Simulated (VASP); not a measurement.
TaV:

```
CELL_PARAMETERS angstrom
1.60670 -2.30777 0.00000
1.60670 2.30777 0.00000
0.00000 0.00000 4.34136
ATOMIC_POSITIONS crystal
Ta 0.00000 0.00000 0.00000
V 0.50000 0.50000 0.50000
```

Base run:

| Quantity | Value |
| --- | --- |
| Program | VASP 6.6.1 |
| Functional | PBE |
| Potentials or basis | VASP PAW PBE potentials, release 64 (Ta_pv, V_sv) |
| Cutoff | 520 eV |
| k mesh | 12 × 12 × 8 |
| Occupations | fermi-dirac, width 0.08 eV |
| Spin | collinear spin, ferromagnetic start |
| Starting moments | [0.0, 2.0] μB |
| Hubbard terms | Ta d U = 3.0 eV, V d U = 3.0 eV |

Its results: pressure 15.5 GPa; net moment 1.40 μB per cell.

Task: The run is repeated on the same cell with these changes: hubbard terms from Ta d U = 3.0 eV, V d U = 3.0 eV to Ta d U = 5.0 eV; further incar settings from ALGO = Normal; EDIFF = 1e-07; NBANDS = 23 to ALGO = Normal; EDIFF = 1e-06; NBANDS = 23. What comes out?

Result: Pressure 10.2 GPa; net moment 0.00 μB per cell.

Caveats: the cell stands under pressure; the U is typed as a test and isn't derived for this compound; the moments typed at the start vanished in this run (at least some runs).

Time and hardware: of two timed runs behind this (PBE+U single point; inputs of 2 atoms), the shorter took 9.1 min of wall time and the longer 9.6 min, on one MPI rank of Intel Xeon 8259CL. Launch command: `mpirun -np 1 vasp_std > vasp.out`. The hosts were shared with other jobs.
